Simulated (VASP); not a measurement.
Input of a VASP 6.6.1 run:

INCAR

```
ALGO = Normal
DIPOL = 0.5 0.5 0.500
EDIFF = 1E-6
ENCUT = 520
GGA = PE
GGA_COMPAT = F
IDIPOL = 3
ISIF = 2
ISMEAR = 0
IVDW = 12
LASPH = T
LCHARG = T
LDIPOL = T
LELF = T
LREAL = F
LVACPOTAV = T
LVHAR = T
LWAVE = F
NBANDS = 21
NELM = 120
NELMDL = -8
PREC = Accurate
SIGMA = 0.04
```

The input KPOINTS:

```
k-points
0
Gamma
  12 12 1
```

Contents of POSCAR:

```
GaBPN
1.0
    3.2056406790      0.0000000000      0.0000000000
   -1.6028203395      2.7761662634      0.0000000000
    0.0000000000      0.0000000000     18.2000000000
Ga N B P
1 1 1 1
Direct
    0.3333333333      0.6666666667      0.3975633330
    0.6666666667      0.3333333333      0.3969249280
    0.0000000000      0.0000000000      0.6029474405
    0.6666666667      0.3333333333      0.6025642985
```

Potentials or basis: VASP PAW PBE potentials, release 64 (Ga_d, N, B, P).

Run with:

```console
$ cat potpaw_PBE.64/Ga_d/POTCAR potpaw_PBE.64/N/POTCAR potpaw_PBE.64/B/POTCAR potpaw_PBE.64/P/POTCAR > POTCAR
$ mpirun -np 1 vasp_std > vasp.out
```

Task: What does it give for the dispersion energy per atom?

Result: -0.150 eV.

Task: What does it give for the band gap on the k mesh?

Result: 0.65 eV.

Caveat: semilocal functionals underestimate gaps, and a narrow one can read as zero.

Cost: the PBE+D3(BJ) single point behind this (4 atoms in its input) took 1.9 min of wall time on one MPI rank of virtual AMD Turin. The host was shared with other jobs.
